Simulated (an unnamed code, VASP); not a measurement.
Ag in VASP and in the unnamed code

File INCAR:

```
SYSTEM = Ag
PREC = Accurate ; ENCUT = 520
EDIFF = 1E-6 ; ISMEAR = 0
SIGMA = 0.15 ; LREAL = .FALSE.
LASPH = .TRUE. ; NELM = 100
ALGO = Fast ; ISIF = 2
LWAVE = .FALSE. ; LCHARG = .FALSE.
GGA = CA ; NBANDS = 54
```

The input KPOINTS:

```
Automatic mesh
0
G
  10 10 10
  0 0 0
```

File POSCAR:

```
Ag
1.0
   -3.3113080000     -3.3113080000      3.3113080000
   -3.3113080000      3.3113080000     -3.3113080000
    3.3113080000     -3.3113080000     -3.3113080000
Ag
8
Direct
    0.4411544574      0.4411544574      0.4411544574
    0.0000000000      0.5000000000      0.5000000000
    0.5000000000      0.0000000000      0.5000000000
    0.0000000000      0.0000000000      0.5000000000
    0.5000000000      0.5000000000      0.0000000000
    0.0000000000      0.5000000000      0.0000000000
    0.5000000000      0.0000000000      0.0000000000
    0.0000000000      0.0000000000      0.0000000000
```

Input for the unnamed code:

```yaml
crystal:
  lattice:
    - [-3.311308, -3.311308, 3.311308]
    - [-3.311308, 3.311308, -3.311308]
    - [3.311308, -3.311308, -3.311308]
  atoms:
    - { symbol: Ag, position: [0.4411544574, 0.4411544574, 0.4411544574] }
    - { symbol: Ag, position: [0.0, 0.5, 0.5] }
    - { symbol: Ag, position: [0.5, 0.0, 0.5] }
    - { symbol: Ag, position: [0.0, 0.0, 0.5] }
    - { symbol: Ag, position: [0.5, 0.5, 0.0] }
    - { symbol: Ag, position: [0.0, 0.5, 0.0] }
    - { symbol: Ag, position: [0.5, 0.0, 0.0] }
    - { symbol: Ag, position: [0.0, 0.0, 0.0] }
basis:
  ecutwfc: 420
kpoints:
  mp_grid: { grid: [10, 10, 10] }
hamiltonian:
  xc: lda
scf:
  occupations: { method: gaussian, width: 0.15 }
output:
  forces: true
  stress: true
  eigenvalues: true
```

Alike in both runs: task single point; functional LDA; k mesh 10 × 10 × 10; occupations gaussian, width 0.15 eV; no spin polarisation.

```csv
,VASP,unnamed code
version,VASP 6.6.1,unnamed code
potentials or method,"VASP PAW LDA potentials, release 64 (Ag)","scalar-relativistic, plane waves, PAW"
plane-wave cutoff (eV),520,420
valence electrons in the cell,88,152
```

The unnamed code gave:

```
gap on the k mesh at the Fermi level (eV)                     : none
pressure (GPa)                                                : -10.1
traceless stress, the component that is largest in VASP (GPa) : 0.76
rms of the force components (eV/Å)                            : 0.436
```

Estimate VASP's values.

gap on the k mesh at the Fermi level (eV): none; pressure (GPa): -10.0; traceless stress, the component that is largest in VASP (GPa): 0.75; rms of the force components (eV/Å): 0.435.

LDA's correlation is that of Perdew and Zunger in VASP and of Perdew and Wang (1992) in the unnamed code. Atom by atom the forces differ by 0.001 eV/Å (rms over components). A gap of «none» marks a metal or a gap that the smearing closes. VASP's potentials hold 88 valence electrons a cell and the unnamed code's 152, so a difference there can come from the potentials and not from the codes.

Cost of the runs:

- unnamed code: 56 s of wall time on 2 threads of an AMD EPYC 7R43 (Zen 3), started by `dft run input.yaml --threads 2 --pin off --max-ram 5120MiB --backend cpu --events-out ev --progress --plain --runs-dir out`.

Each time is that of a single run on a shared host, so it is rough. A run may also have computed things that aren't shown. The unnamed code was a development build. These times show the scale of the cost.
